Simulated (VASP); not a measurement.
Set up this calculation in VASP 6.6.1, as the native input.

- Task: single point
- Functional: PBE
- Potentials or basis: VASP PAW PBE potentials, release 64 (Sb)
- Cutoff: 520 eV
- k mesh: 12 × 12 × 1
- Occupations: fermi-dirac, width 0.02 eV
- Spin: no spin polarisation
- Dipole correction: yes
- Further INCAR settings: ALGO = Normal; EDIFF = 1e-07; NBANDS = 8

The structure of Sb lies in POSCAR:

```
Sb
1.0
    3.1254669519      0.0000000000      0.0000000000
   -1.5627334760      2.7067337790      0.0000000000
    0.0000000000      0.0000000000     16.0000000000
Sb
1
Direct
    0.0000000000      0.0000000000      0.5000000000
```

The input as run:

INCAR

```
PREC = Accurate
ENCUT = 520
EDIFF = 1E-7
ISMEAR = -1
SIGMA = 0.02
LREAL = False
LASPH = True
NELM = 60
ALGO = Normal
ISIF = 2
LWAVE = False
LCHARG = True
LDIPOL = True
IDIPOL = 3
DIPOL = 0.5 0.5 0.500
GGA = PE
LELF = True
LVHAR = True
LVACPOTAV = True
NBANDS = 8
```

KPOINTS

```
Automatic mesh
0
Gamma
  12 12 1
```

Potentials or basis: VASP PAW PBE potentials, release 64 (Sb).

Command:

```console
$ cat potpaw_PBE.64/Sb/POTCAR > POTCAR
$ mpirun -np 1 vasp_std > vasp.out
```

Run time: 25 s on 1 thread of Intel(R) Xeon(R) Platinum 8488C (Sapphire Rapids) (shared host), peak memory 0.23 GiB.
